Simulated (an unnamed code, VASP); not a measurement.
## Two plane-wave programs on Ru

```
Ru
1.0
    -1.33761    2.31681    0.00000
     0.00000    0.00000    4.22445
     4.01282    2.31681    0.00000
Ru
4
Direct
  0.50000 0.25000 0.16667
  0.00000 0.25000 0.66667
  0.00000 0.75000 0.33333
  0.50000 0.75000 0.83333
```

Alike in both runs: task single point; functional LDA; k mesh 14 × 9 × 8; occupations fermi-dirac, width 0.1 eV; no spin polarisation.

|  | VASP | unnamed code |
| --- | --- | --- |
| version | VASP 6.6.1 | unnamed code |
| potentials or method | VASP PAW LDA potentials, release 64 (Ru_sv) | PAW with the unnamed code's default frozen-core files, scalar-relativistic |
| plane-wave cutoff (eV) | 560 | 420 |
| valence electrons in the cell | 64 | 64 |

```csv
,VASP,unnamed code,unnamed code less VASP
pressure (GPa),0.6,0.1,-0.55
"traceless stress, the component that is largest in VASP (GPa)",-0.20,-0.22,-0.012
rms of the force components (eV/Å),0.006,0.006,-0.0002
```

LDA's correlation is that of Perdew and Zunger in VASP and of Perdew and Wang (1992) in the unnamed code. Atom by atom the forces differ by 0.000 eV/Å (rms over components).

How long it took:

|  | VASP | unnamed code |
| --- | --- | --- |
| wall time | not given | 10 s |
| run on | 1 core | 1 thread |
| processor | Intel Xeon Platinum 8488C (Sapphire Rapids) | Intel Xeon Platinum 8488C (Sapphire Rapids) |
| launch command | `mpirun -np 1 vasp_std > vasp.out` | `dft run input.yaml --threads 1 --pin off --max-ram 3584MiB --backend cpu --events-out ev --progress --plain --runs-dir out` |

Each run was timed once on a host shared with other jobs, which can slow it. A time includes anything else that the run computed. The unnamed code was a development build. These times show the scale of the cost.
